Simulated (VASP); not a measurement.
# W (Im-3m) in VASP: single point with LDA

Aim: the single point of W with LDA.

Everything below comes from runs of VASP 6.6.1. Logs are shortened: lines on timing, memory, paths and dates and some standing lists are left out, and cuts for length are marked.

## 1. The cell of the first run

It takes space group Im-3m (No. 229, cubic). The conventional cell has a = 3.136 Å, b = 3.136 Å, c = 3.136 Å, α = 90.00°, β = 90.00°, γ = 90.00°. W (site symmetry m-3m) has 14 W at 2.72 to 3.14 Å within 3.6 Å.

## 2. Single point, LDA

INCAR

```
ALGO = Normal
EDIFF = 1E-6
ENCUT = 500
GGA_COMPAT = False
ISIF = 2
ISMEAR = 0
LASPH = True
LCHARG = False
LREAL = False
LWAVE = False
NBANDS = 13
NELM = 120
PREC = Accurate
SIGMA = 0.1
```

KPOINTS

```
k-points
0
Gamma
  18 18 18
```

POSCAR

```
W
1.0
   -1.5680682425      1.5680682425      1.5680682425
    1.5680682425     -1.5680682425      1.5680682425
    1.5680682425      1.5680682425     -1.5680682425
W
1
Direct
    0.0000000000      0.0000000000      0.0000000000
```

Potentials or basis: VASP PAW LDA potentials, release 64 (W_sv).

Launch:

```console
cat potpaw_LDA.64/W_sv/POTCAR > POTCAR
mpirun -np 1 vasp_std > vasp.out
```

OUTCAR:

```text
EDIFF = 1E-6
   ENCUT = 500
   ISIF = 2
   ISMEAR = 0
   LASPH = True
   LREAL = False
   NELM = 120
   PREC = Accurate

 ion  position               nearest neighbor table
   1  0.000  0.000  0.000-

  LATTYP: Found a body centered cubic cell.
 ALAT       =     3.1361364850

  Lattice vectors:

 A1 = (  -1.5680682425,   1.5680682425,   1.5680682425)
 A2 = (   1.5680682425,  -1.5680682425,   1.5680682425)
 A3 = (   1.5680682425,   1.5680682425,  -1.5680682425)

Analysis of symmetry for initial positions (statically):
=====================================================================
 Subroutine PRICEL returns:
 Original cell was already a primitive cell.

 Routine SETGRP: Setting up the symmetry group for a
 body centered cubic supercell.

 Subroutine GETGRP returns: Found 48 space group operations
 (whereof 48 operations were pure point group operations)
 out of a pool of 48 trial point group operations.

The static configuration has the point symmetry O_h .

Analysis of symmetry for dynamics (positions and initial velocities):
=====================================================================
 Subroutine PRICEL returns:
 Original cell was already a primitive cell.

 Routine SETGRP: Setting up the symmetry group for a
 body centered cubic supercell.

 Subroutine GETGRP returns: Found 48 space group operations
 (whereof 48 operations were pure point group operations)
 out of a pool of 48 trial point group operations.

The dynamic configuration has the point symmetry O_h .

 Subroutine INISYM returns: Found 48 space group operations
 (whereof 48 operations are pure point group operations),
 and found     1 'primitive' translations

----------------------------------------------------------------------------------------

                                     Primitive cell

  volume of cell :      15.4225

  direct lattice vectors                    reciprocal lattice vectors
    -1.568068243  1.568068243  1.568068243     0.000000000  0.318863673  0.318863673
     1.568068243 -1.568068243  1.568068243     0.318863673  0.000000000  0.318863673
     1.568068243  1.568068243 -1.568068243     0.318863673  0.318863673  0.000000000

  length of vectors
     2.715973866  2.715973866  2.715973866     0.450941332  0.450941332  0.450941332

  position of ions in fractional coordinates (direct lattice)
     0.000000000  0.000000000  0.000000000

  ion indices of the primitive-cell ions
   primitive index   ion index
                 1           1

----------------------------------------------------------------------------------------

 KPOINTS: k-points

Automatic generation of k-mesh.
 Grid dimensions read from file:
 generate k-points for:   18   18   18

 Generating k-lattice:

  Cartesian coordinates                     Fractional coordinates (reciprocal lattice)
     0.000000000  0.017714649  0.017714649     0.055555556  0.000000000  0.000000000
     0.017714649  0.000000000  0.017714649     0.000000000  0.055555556  0.000000000
     0.017714649  0.017714649  0.000000000     0.000000000  0.000000000  0.055555556

  Length of vectors
     0.025052296  0.025052296  0.025052296

  Shift w.r.t. Gamma in fractional coordinates (k-lattice)
     0.000000000  0.000000000  0.000000000

 Subroutine IBZKPT returns following result:
 ===========================================

 Found    195 irreducible k-points:

 Following reciprocal coordinates:
            Coordinates               Weight
  0.000000  0.000000  0.000000      1.000000
  0.055556  0.000000  0.000000     12.000000
  0.111111  0.000000  0.000000     12.000000
  0.166667  0.000000  0.000000     12.000000
  0.222222  0.000000  0.000000     12.000000
  0.277778  0.000000  0.000000     12.000000
[... 16 lines left out ...]
  0.333333  0.111111  0.000000     48.000000
  0.388889  0.111111  0.000000     48.000000
 [... further k-points ...]
   k-points           NKPTS =    195   k-points in BZ     NKDIM =    195   number of bands    NBANDS=     13
   number of dos      NEDOS =    301   number of ions     NIONS =      1
   total plane-waves  NPLWV =   8000
   dimension x,y,z NGX =    20 NGY =   20 NGZ =   20
   dimension x,y,z NGXF=    40 NGYF=   40 NGZF=   40
   ions per type =               1
   NGX,Y,Z   is equivalent  to a cutoff of  12.24, 12.24, 12.24 a.u.
   NGXF,Y,Z  is equivalent  to a cutoff of  24.48, 24.48, 24.48 a.u.
 SYSTEM =  unknown system
   PREC   = accura    normal or accurate (medium, high low for compatibility)
   ISTART =      0    job   : 0-new  1-cont  2-samecut
   ICHARG =      2    charge: 1-file 2-atom 10-const
   ISPIN  =      1    spin polarized calculation?
   LNONCOLLINEAR =      F non collinear calculations
   LSORBIT =      F    spin-orbit coupling
   LASPH  =      T    aspherical Exc in radial PAW
   ENCUT  =  500.0 eV  36.75 Ry    6.06 a.u.   4.95  4.95  4.95*2*pi/ulx,y,z
   NELM   =    120;   NELMIN=  2; NELMDL= -5     # of ELM steps
   EDIFF  = 0.1E-05   stopping-criterion for ELM
   LREAL  =      F    real-space projection
   EDIFFG = 0.1E-04   stopping-criterion for IOM
   NSW    =      0    number of steps for IOM
   IBRION =     -1    ionic relax: 0-MD 1-quasi-New 2-CG
   NFREE  =      0    steps in history (QN), initial steepest desc. (CG)
   ISIF   =      2    stress and relaxation
   ISYM   =      2    0-nonsym 1-usesym 2-fastsym
   POTIM  = 0.5000    time-step for ionic-motion
   TEBEG  =    0.0;   TEEND  =   0.0 temperature during run
   PSTRESS=    0.0 pullay stress
   NELECT =      14.0000    total number of electrons
   NUPDOWN=      -1.0000    fix difference up-down
   EMIN   =  10.00;   EMAX   =-10.00  energy-range for DOS
   EFERMI =   0.00;   METHOD = LEGACY
   ISMEAR =     0;   SIGMA  =   0.10  broadening in eV -4-tet -1-fermi 0-gaus
   EFERMI_NEDOS =   21; number of points for ismear=-14 and -15
   IALGO  =     38    algorithm
   IMIX   =      4    mixing-type and parameters
     AMIX     =   0.40;   BMIX     =  1.00
     AMIX_MAG =   1.60;   BMIX_MAG =  1.00
  volume/ion in A,a.u.               =      15.42       104.08
  Fermi-wavevector in a.u.,A,eV,Ry     =   1.585134  2.995468 34.186661  2.512649
  Thomas-Fermi vector in A             =   2.684645
   LORBIT       =      0    0 simple, 1 ext, 2 COOP (PROOUT), +10 PAW based schemes
   GGA     = CA    functional components
   LHFCALC =     F    Hartree Fock is set to
   AEXX    =    0.0000 exact exchange contribution
   IVDW    =     0    specifies the selected vdW correction
   LEPSILON=     F    determine dielectric tensor
   LRPA    =     F    only Hartree local field effects (RPA)
 non-spin polarized calculation
 Gauss-broadening in eV      SIGMA  =   0.10
  energy-cutoff  :      500.00
  volume of cell :       15.42
 maximum number of plane-waves:       405
   NGX =  9   NGY =  9   NGZ =  9

 number of electron      14.0000004 magnetization

 Free energy of the ion-electron system (eV)
  ---------------------------------------------------
  ext. energy  EPLUGINS =         0.00000000
  ---------------------------------------------------
  free energy    TOTEN  =       -14.10070685 eV

  energy without entropy =      -14.09695919  energy(sigma->0) =      -14.09883302

 E-fermi :  11.7100     XC(G=0): -13.9846

 val. band max:       11.6874049252   @ k =   0.3889   0.0556   0.0556
 cond. band min:      11.7107719643   @ k =  -0.2778   0.3333   0.2222
 fundamental gap:      0.0233670391
 Fermi energy:        11.7099644909

 k-point     1 :       0.0000    0.0000    0.0000
  band No.  band energies     occupation
      1     -61.9929      2.00000
      2     -25.7568      2.00000
      3     -25.7568      2.00000
      4     -25.7568      2.00000
      5       2.0296      2.00000
      6      10.4141      2.00000
      7      10.4141      2.00000
      8      10.4141      2.00000
      9      13.9749      0.00000
     10      13.9749      0.00000
     11      26.3593      0.00000
     12      26.3593      0.00000
     13      26.3593      0.00000

 k-point     2 :       0.0556    0.0000    0.0000
  band No.  band energies     occupation
      1     -61.9882      2.00000
      2     -25.8040      2.00000
      3     -25.7714      2.00000
      4     -25.7571      2.00000
      5       2.1855      2.00000
      6      10.3191      2.00000
      7      10.3940      2.00000
      8      10.5643      2.00000
      9      13.8203      0.00000
     10      13.9755      0.00000
     11      26.4943      0.00000
     12      26.6220      0.00000
     13      26.7505      0.00000

 k-point     3 :       0.1111    0.0000    0.0000
  band No.  band energies     occupation
      1     -61.9747      2.00000
      2     -25.9381      2.00000
      3     -25.8131      2.00000
      4     -25.7579      2.00000
      5       2.6346      2.00000
      6      10.0570      2.00000
      7      10.3058      2.00000
      8      11.0101      2.00000
      9      13.4914      0.00000
     10      13.9851      0.00000
     11      26.8368      0.00000
     12      27.3859      0.00000
     13      27.7556      0.00000
[... 305 lines left out ...]
 k-point    23 :       0.3333    0.1111    0.0000
  band No.  band energies     occupation
      1     -61.8494      2.00000
      2     -27.0041      2.00000
      3     -26.2121      2.00000
      4     -25.8279      2.00000
      5       5.7834      2.00000
      6       8.3151      2.00000
      7      10.4912      2.00000
      8      13.6862      0.00000
      9      14.8993      0.00000
     10      17.3134      0.00000
     11      24.1095      0.00000
     12      25.3794      0.00000
     13      30.0512      0.00000

 k-point    24 :       0.3889    0.1111    0.0000
  band No.  band energies     occupation
      1     -61.8365      2.00000
      2     -27.1018      2.00000
      3     -26.2603      2.00000
      4     -25.8297      2.00000
      5       5.7494      2.00000
      6       8.1697      2.00000
      7      11.2697      2.00000
      8      13.7722      0.00000
      9      15.1557      0.00000
     10      18.4059      0.00000
     11      23.0540      0.00000
     12      24.5086      0.00000
     13      29.0111      0.00000

 [... further k-points ...]
[... 5 lines left out ...]
  --------------------------------------------------------------------------------------
  -------------------------------------------------------------------------------------
  Total        0.1794048      0.1794048      0.1794048     -0.0000000      0.0000000     -0.0000000
  in kB       18.6375935     18.6375935     18.6375935     -0.0000000      0.0000000     -0.0000000
  external PRESSURE =      18.6375935 kB  Pullay stress =       0.0000000 kB

 VOLUME and BASIS-vectors are now :
 -----------------------------------------------------------------------------
  energy-cutoff  :      500.00
  volume of cell :       15.42
      direct lattice vectors                 reciprocal lattice vectors
    -1.568068243  1.568068243  1.568068243     0.000000000  0.318863673  0.318863673
     1.568068243 -1.568068243  1.568068243     0.318863673  0.000000000  0.318863673
     1.568068243  1.568068243 -1.568068243     0.318863673  0.318863673  0.000000000

 POSITION                                       TOTAL-FORCE (eV/Angst)
 -----------------------------------------------------------------------------------
      0.00000      0.00000      0.00000         0.000000      0.000000      0.000000
 -----------------------------------------------------------------------------------
    total drift:                                0.000000      0.000000      0.000000

  FREE ENERGIE OF THE ION-ELECTRON SYSTEM (eV)
  ---------------------------------------------------
  free  energy   TOTEN  =       -14.1007068465 eV

  energy  without entropy=      -14.0969591889  energy(sigma->0) =      -14.09883302
```

It took 16 s on 1 thread of Intel Xeon 8481C, shared host; peak memory 0.15 GiB.

What came out:

```yaml
Free_energy: -14.1007 eV
Pressure: 1.9 GPa
Band_gap_on_the_k_mesh: zero (bands 7 and 8 overlap by 6.65 eV)
```

Caveat: spin-orbit coupling is left out, which moves the levels of the heavy elements.

The gap in the log of VASP goes by the Fermi energy; the results here count the filled bands.